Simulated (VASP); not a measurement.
Wanted: the native input for a VASP 6.6.1 run.

* Task: single point
* Functional: LDA
* Potentials or basis: VASP PAW LDA potentials, release 64 (Ir)
* Cutoff: 520 eV
* k mesh: 18 × 18 × 10
* Occupations: gaussian, width 0.15 eV
* Spin: no spin polarisation
* Dipole correction: no
* Further INCAR settings: ALGO = Fast; EDIFF = 1e-06; NBANDS = 16

The structure of Ir lies in POSCAR:

```
Ir
1.0
    2.5159000000      0.0000000000      0.0000000000
   -1.2579500000      2.1788333134      0.0000000000
    0.0000000000      0.0000000000      4.5324000000
Ir
2
Direct
    0.6666666667      0.3333333333      0.7500000000
    0.3333333333      0.6666666667      0.2500000000
```

This isn't the form of Ir at room conditions, which is fcc.

One way to write it, as run:

INCAR

```
SYSTEM = Ir
PREC = Accurate
ENCUT = 520
EDIFF = 1E-6
ISMEAR = 0
SIGMA = 0.15
LREAL = .False.
LASPH = .True.
NELM = 100
ALGO = Fast
ISIF = 2
LWAVE = .False.
LCHARG = .True.
GGA = CA
LELF = .True.
LVHAR = .True.
NBANDS = 16
```

KPOINTS

```
regular mesh
0
Gamma
  18 18 10
  0 0 0
```

Potentials or basis: VASP PAW LDA potentials, release 64 (Ir).

Run with:

```console
$ cat potpaw_LDA.64/Ir/POTCAR > POTCAR
$ mpirun -np 1 vasp_std > vasp.out
```

It gave:

* Pressure: 70.7 GPa
* Band gap on the k mesh: zero (bands 9 and 10 overlap by 4.54 eV)

Caveat: the stress differs along the axes, from 23 to 95 GPa; spin-orbit coupling is left out, which moves the levels of the heavy elements.

Run time: 110 s on 1 thread of Intel(R) Xeon(R) Processor (Emerald Rapids) (shared host), peak memory 0.19 GiB.
